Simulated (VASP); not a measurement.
Runs of VASP 6.6.1 on Au. The structure is that of space group Fm-3m (No. 225), or close to it. The cells are those of the table. 

```csv
task,cell,gap on the mesh (eV),pressure (GPa)
single point,"a = 2.746 Å, angles 60.0°, 1 atom",none,39.7
relaxation of cell and atoms,"relaxed to 20 GPa from a = 2.878 Å, angles 60.0°, 1 atom",none,20.0
relaxation of cell and atoms,"relaxed from a = 2.878 Å, angles 60.0°, 1 atom",none,0.0
single point,"a = 2.803 Å, angles 60.0°, 1 atom",none,19.7
relaxation of cell and atoms,"relaxed to 40 GPa from a = 2.878 Å, angles 60.0°, 1 atom",none,40.2
relaxation of cell and atoms,"relaxed to 60 GPa from a = 2.878 Å, angles 60.0°, 1 atom",none,60.0
single point,"a = 2.704 Å, angles 60.0°, 1 atom",none,59.7
single point,"a = 2.887 Å, angles 60.0°, 1 atom",none,(a)
```

Alike in all rows: level PBEsol; potentials or basis VASP PAW PBE potentials, release 64 (Au); no spin polarisation; k mesh 9 × 9 × 9; cutoff (eV) 500; smearing fermi-dirac 0.05 eV.

**Question.** Estimate the missing entries.

**Answer.** (a) -0.3.

Caveats: the PAW data sets were made with another functional, which shifts forces and pressure a little; spin-orbit coupling is left out, which moves the levels of the heavy elements; the cell stands under pressure (at least some runs); the cell is relaxed towards a set pressure, so the run minimises the enthalpy, not the energy (at least some runs).

A k mesh can miss the band edges, and the runs leave out spin-orbit coupling on Au.

A gap of «none» marks levels without a gap at the run's occupations.

Wall times: PBEsol single point (4 runs), 8.6 to 11 s each; PBEsol cell relaxation (4 runs), 22 to 71 s each. They ran on one MPI rank of Intel Xeon 8259CL. Launch command: `mpirun -np 1 vasp_std > vasp.out`. Each time covers all that its run computed. The hosts were shared, so the times are rough.
